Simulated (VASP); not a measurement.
A run of VASP 6.6.1:

File INCAR:

```
PREC = Accurate
ENCUT = 500
EDIFF = 1E-6
ISMEAR = 0
SIGMA = 0.1
LREAL = F
LASPH = T
NELM = 120
ALGO = Normal
ISIF = 2
LWAVE = F
LCHARG = F
GGA = CA
NBANDS = 10
GGA_COMPAT = F
```

KPOINTS

```
Automatic mesh
0
Gamma
  20 20 20
```

File POSCAR:

```
Ir
1.0
   -1.5298777674      1.5298777674      1.5298777674
    1.5298777674     -1.5298777674      1.5298777674
    1.5298777674      1.5298777674     -1.5298777674
Ir
1
Direct
    0.0000000000      0.0000000000      0.0000000000
```

Potentials or basis: VASP PAW LDA potentials, release 64 (Ir).

Command:

```sh
$ cat potpaw_LDA.64/Ir/POTCAR > POTCAR
$ mpirun -np 1 vasp_std > vasp.out
```

Hardware: 1 thread of Intel Xeon 8481C, with other jobs on the host.

Problem. How long does it take, and how much memory?

Solution. It took 32 s on 1 thread of Intel Xeon 8481C (shared host), peak memory 0.15 GiB. Counts: scf iterations 12, k points 256.
